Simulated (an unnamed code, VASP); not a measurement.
## Two plane-wave programs on SnSe2

```
Sn Se
1.0
     3.81100    0.00000    0.00000
    -1.90550    3.30042    0.00000
     0.00000    0.00000    5.95192
Sn Se
1 2
Cartesian
  0.0000 0.0000 0.0000
  0.0000 2.2003 1.5989
  1.9055 1.1001 4.3530
```

Change from the starting cell: z stretched by -3 %, ions relaxed.

Alike in both runs: functional PBE; k mesh 13 × 13 × 7; occupations fermi-dirac, width 0.02 eV; no spin polarisation.

The unnamed code relaxed the structure, and its values are those at the end. VASP's run is a single point on that final structure, the one shown.

|  | VASP | unnamed code |
| --- | --- | --- |
| version | VASP 6.6.1 | unnamed code |
| potentials or method | VASP PAW PBE potentials, release 64 (Sn_d, Se) | plane-wave PAW, scalar-relativistic |
| plane-wave cutoff (eV) | 520 | 420 |
| valence electrons in the cell | 26 | 46 |

|  | VASP | unnamed code | unnamed code less VASP |
| --- | --- | --- | --- |
| pressure (GPa) | 3.6 | 3.5 | -0.08 |
| rms of the force components (eV/Å) | 0.005 | 0.002 | -0.0029 |

With one functional, cell and mesh, what is left measures potentials, basis and numerics. VASP's potentials hold 26 valence electrons a cell and the unnamed code's 46, so a difference there can come from the potentials and not from the codes. The unnamed code's warnings: stress scf threshold loose.

Run times:

- unnamed code: 52 s of wall time on 1 thread of an Arm Neoverse V2, started by `dft run input.yaml --threads 1 --pin off --max-ram 3072MiB --backend cpu --events-out ev --progress --plain --runs-dir out`.

Each run was timed once on a shared host, so it is rough. The unnamed code's time covers its whole relaxation, of 4 steps. The unnamed code was a development build.
